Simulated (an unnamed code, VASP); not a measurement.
Cd2B2N: VASP beside the unnamed code

Contents of POSCAR:

```
Cd2B2N
1.0
    0.0000000000      3.6952970000      0.0000000000
    3.6952970000      0.0000000000      0.0000000000
    1.8476480000      1.8476480000     -4.9342460000
B Cd N
2 2 1
Direct
    0.3780000000      0.3780000000      0.2440000000
    0.6220000000      0.6220000000      0.7560000000
    0.7500000000      0.2500000000      0.5000000000
    0.2500000000      0.7500000000      0.5000000000
    0.0000000000      0.0000000000      0.0000000000
```

INCAR.step1

```
SYSTEM = Cd2B2N
PREC     = Accurate       ! precision mode
ENCUT    = 770            ! plane-wave cutoff, eV
ISMEAR   = -1             ! smearing method
SIGMA    = 0.1            ! smearing width, eV
LREAL    = .FALSE.        ! projectors in reciprocal space
LASPH    = .TRUE.         ! aspherical terms in the spheres
NELM     = 120            ! most SCF steps
NBANDS   = 34             ! bands
GGA      = PE             ! functional
ALGO     = Normal         ! electronic algorithm
EDIFF    = 1E-5           ! SCF threshold, eV
LWAVE    = .TRUE.         ! write WAVECAR
LCHARG   = .FALSE.        ! write CHGCAR
GGA_COMPAT= .FALSE.
```

File INCAR.step2:

```
SYSTEM = Cd2B2N
PREC     = Accurate       ! precision mode
ENCUT    = 770            ! plane-wave cutoff, eV
EDIFF    = 1E-6           ! SCF threshold, eV
ISMEAR   = -1             ! smearing method
SIGMA    = 0.1            ! smearing width, eV
LREAL    = .FALSE.        ! projectors in reciprocal space
LASPH    = .TRUE.         ! aspherical terms in the spheres
NELM     = 120            ! most SCF steps
ALGO     = Normal         ! electronic algorithm
ISIF     = 2              ! what is computed and relaxed
LWAVE    = .FALSE.        ! write WAVECAR
LCHARG   = .FALSE.        ! write CHGCAR
METAGGA  = R2SCAN         ! meta-GGA
LMIXTAU  = .TRUE.       
NBANDS   = 34             ! bands
ISTART   = 1            
GGA_COMPAT= .FALSE.
```

The input KPOINTS:

```
Automatic mesh
0
G
  5 5 5
  0 0 0
```

Input for the unnamed code:

```yaml
crystal:
  lattice:
    - [0.0, 3.695297, 0.0]
    - [3.695297, 0.0, 0.0]
    - [1.847648, 1.847648, -4.934246]
  atoms:
    - { symbol: B, position: [0.378, 0.378, 0.244] }
    - { symbol: B, position: [0.622, 0.622, 0.756] }
    - { symbol: Cd, position: [0.75, 0.25, 0.5] }
    - { symbol: Cd, position: [0.25, 0.75, 0.5] }
    - { symbol: "N", position: [0.0, 0.0, 0.0] }
  symmetry: { tolerance: 0.0003 }
kpoints:
  mp_grid: { grid: [5, 5, 5], shift: [0, 0, 0] }
magnetization:
  spin_polarized: false
scf:
  occupations: { method: fermi_dirac }
hamiltonian:
  pseudopotentials: { kind: paw }
  xc: r2scan
basis:
  ecutwfc: 500
output:
  forces: true
  stress: true
  eigenvalues: true
```

Alike in both runs: task single point; functional r2SCAN; k mesh 5 × 5 × 5; no spin polarisation.

```csv
,VASP,unnamed code
version,VASP 6.6.1,unnamed code
potentials or method,"VASP PAW PBE potentials, release 64 (B, Cd_sv_GW, N)",PAW plane waves
plane-wave cutoff (eV),770,500
occupations,"fermi-dirac, width 0.1 eV",fermi-dirac
valence electrons in the cell,51,51
```

```csv
,VASP,unnamed code,unnamed code less VASP
gap on the k mesh at the Fermi level (eV),none,none,-
pressure (GPa),16.2,16.4,+0.15
"traceless stress, the component that is largest in VASP (GPa)",-28.01,-28.00,+0.010
rms of the force components (eV/Å),1.767,1.766,-0.0005
```

VASP's potentials were made for PBE, not for r2SCAN. Atom by atom the forces differ by 0.000 eV/Å (rms over components). A gap of «none» marks a metal or a gap that the smearing closes.

The k mesh is coarse, so the values compare programs but aren't converged.

Run times:

- unnamed code: 13 s of wall time on 1 thread of an Intel Xeon Platinum 8488C (Sapphire Rapids), started by `dft run input.yaml --threads 1 --pin off --max-ram 2560MiB --backend cpu --events-out ev --progress --plain --runs-dir out`.

Each run was timed once on a shared host, so it is rough. A time includes anything else that the run computed. The unnamed code was a development build. These times show the scale of the cost.
